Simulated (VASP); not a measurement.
Crystal: NaTi2N3.

```
Na Ti N
1.0
     2.98427   -0.00298    0.01745
    -1.49471    2.57681   -0.01388
     0.04641   -0.01583    7.88120
Na Ti N
1 2 3
Direct
  0.03781 0.04324 0.99842
  0.30496 0.60756 0.69600
  0.67861 0.30333 0.32547
  0.27033 0.63492 0.21235
  0.61099 0.29350 0.76432
  0.00271 0.02033 0.51619
```

* Program: VASP 6.6.1
* Task: relaxation of cell and atoms
* Functional: PBEsol
* Potentials or basis: VASP PAW PBE potentials, release 64 (Na_pv, Ti_sv, N)
* Cutoff: 600 eV
* k mesh: 6 × 6 × 2
* Occupations: fermi-dirac, width 0.05 eV
* Spin: no spin polarisation

At the start: pressure 24.2 GPa; volume 10.09 Å³/atom.

Question: How do energy, volume and symmetry change on relaxing?

Answer: Over 27 steps the energy falls by 393.3 meV/atom and the volume is 10.46 Å³/atom (+3.6 %); space group P1 (No. 1, to 0.1 Å) before, P-3m1 (No. 164, to 0.1 Å).

Step by step:
```
step  energy change (eV)  largest force (eV/Å)  pressure (GPa)  volume (Å³)
   1              0.0000                8.3956           24.23        60.57
   2              0.6736                4.2784          -26.90        74.83
   3             -1.8817                1.9302           -9.50        66.05
   4             -1.8860                1.8455           -8.59        65.82
   5             -2.2579                0.7261            1.09        62.16
   6             -2.2581                0.6972            0.80        62.25
   7             -2.3070                0.5576            1.87        62.34
   8             -2.3073                0.4833            1.73        62.33
   9             -2.3291                0.2360           -1.48        63.24
  10             -2.3296                0.2171           -2.02        63.41
  11             -2.3466                0.1660           -0.33        62.96
  12             -2.3484                0.2105            0.63        62.73
  13             -2.3542                0.1230            0.19        62.90
  14             -2.3551                0.1434           -0.03        63.00
  15             -2.3575                0.0755           -0.36        63.04
  16             -2.3576                0.0824           -0.46        63.06
  17             -2.3588                0.0646            0.25        62.77
  18             -2.3588                0.0667            0.39        62.72
  19             -2.3592                0.0907           -0.15        62.78
  20             -2.3594                0.0540            0.00        62.76
  21             -2.3595                0.0248           -0.04        62.77
  22             -2.3595                0.0218           -0.04        62.77
  23             -2.3596                0.0152            0.01        62.75
  24             -2.3596                0.0199            0.06        62.73
  25             -2.3597                0.0169            0.05        62.74
  26             -2.3597                0.0149            0.02        62.76
  27             -2.3597                0.0079            0.01        62.77
```

Final structure:
```cif
data_structure
_symmetry_space_group_name_H-M 'P 1'
_symmetry_Int_Tables_number 1
_cell_length_a 3.0099
_cell_length_b 3.0094
_cell_length_c 8.0015
_cell_angle_alpha 89.973
_cell_angle_beta 90.022
_cell_angle_gamma 119.996
_cell_volume 62.77
loop_
_atom_site_label
_atom_site_type_symbol
_atom_site_fract_x
_atom_site_fract_y
_atom_site_fract_z
_atom_site_occupancy
Na1 Na 0.98384 0.98336 0.00215 1
Ti1 Ti 0.31686 0.65007 0.66594 1
Ti2 Ti 0.65163 0.31817 0.33829 1
N1 N 0.31797 0.65109 0.22083 1
N2 N 0.65082 0.31659 0.78342 1
N3 N 0.98429 0.98361 0.50213 1
```

Caveat: the PAW data sets were made with another functional, which shifts forces and pressure a little.

The PBEsol cell relaxation behind this (6 atoms in its input) needed 32 min on one MPI rank of virtual AMD Turin. The command was `mpirun -np 1 vasp_std > vasp.out`. The host was shared, so the time is rough.
